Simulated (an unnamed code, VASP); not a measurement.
Two plane-wave programs on AlN

```
Al N
1.0
     0.00000    2.19000    2.19000
     2.19000    0.00000    2.19000
     2.19000    2.19000    0.00000
Al N
1 1
Direct
  0.00000 0.00000 0.00000
  0.25000 0.25000 0.25000
```

Alike in both runs: task relaxation of the atoms; functional PBEsol; k mesh 10 × 10 × 10; occupations gaussian, width 0.02 eV; no spin polarisation.

|  | VASP | unnamed code |
| --- | --- | --- |
| version | VASP 6.6.1 | unnamed code |
| potentials or method | VASP PAW PBE potentials, release 64 (Al, N) | scalar-relativistic, plane waves, PAW |
| plane-wave cutoff (eV) | 520 | 420 |
| valence electrons in the cell | 8 | 8 |

VASP gave:

- gap on the k mesh at the Fermi level, each at its own relaxed structure (eV): 3.18

**Question.** What did the unnamed code give for the same quantities?

**Answer.** gap on the k mesh at the Fermi level, each at its own relaxed structure (eV): 3.19.

VASP's potentials were made for PBE, not for PBEsol. The unnamed code's warnings: stress scf threshold loose.

Noted on VASP's run: the relaxation stopped at its first step, so nothing moved.

Time and hardware:

- unnamed code: 0.44 s of wall time on 2 threads of an Intel Xeon 6975P-C (Granite Rapids), started by `dft run input.yaml --threads 2 --pin off --max-ram 5120MiB --backend cpu --events-out ev --progress --plain --runs-dir out`.

Each time is that of a single run on a host shared with other jobs, which can slow it. The unnamed code's time covers its whole relaxation. The unnamed code was a development build. These times show the scale of the cost.
